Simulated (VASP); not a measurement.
Here is a VASP 6.6.1 calculation.

Contents of INCAR:

```
PREC = Accurate
ENCUT = 500
EDIFF = 1E-6
ISMEAR = 0
SIGMA = 0.1
LREAL = False
LASPH = True
NELM = 120
ALGO = Normal
ISIF = 2
LWAVE = False
LCHARG = False
GGA = PE
NBANDS = 15
GGA_COMPAT = False
```

File KPOINTS:

```
regular mesh
0
Gamma
  18 18 18
```

Contents of POSCAR:

```
SiHg
1.0
    1.7865165987      1.0314458392      3.7788678586
   -1.7865165987      1.0314458392      3.7788678586
    0.0000000000     -2.0628916784      3.7788678586
Si Hg
1 1
Direct
    0.0000000000      0.0000000000      0.0000000000
    0.5000000000      0.5000000000      0.5000000000
```

Potentials or basis: VASP PAW PBE potentials, release 64 (Si, Hg).

The run is started by

```bash
$ cat potpaw_PBE.64/Si/POTCAR potpaw_PBE.64/Hg/POTCAR > POTCAR
$ mpirun -np 1 vasp_std > vasp.out
```

(1) Estimate the band gap on the k mesh.

(2) What does it give for the pressure?

Results:

(1) zero (bands 8 and 9 overlap by 6.26 eV).

(2) 0.3 GPa.

Caveat: spin-orbit coupling is left out, which moves the levels of the heavy elements.

Run time: the PBE single point behind this (2 atoms in its input) took 3.5 min of wall time on one MPI rank of Intel Xeon 8481C. The host was shared with other jobs.
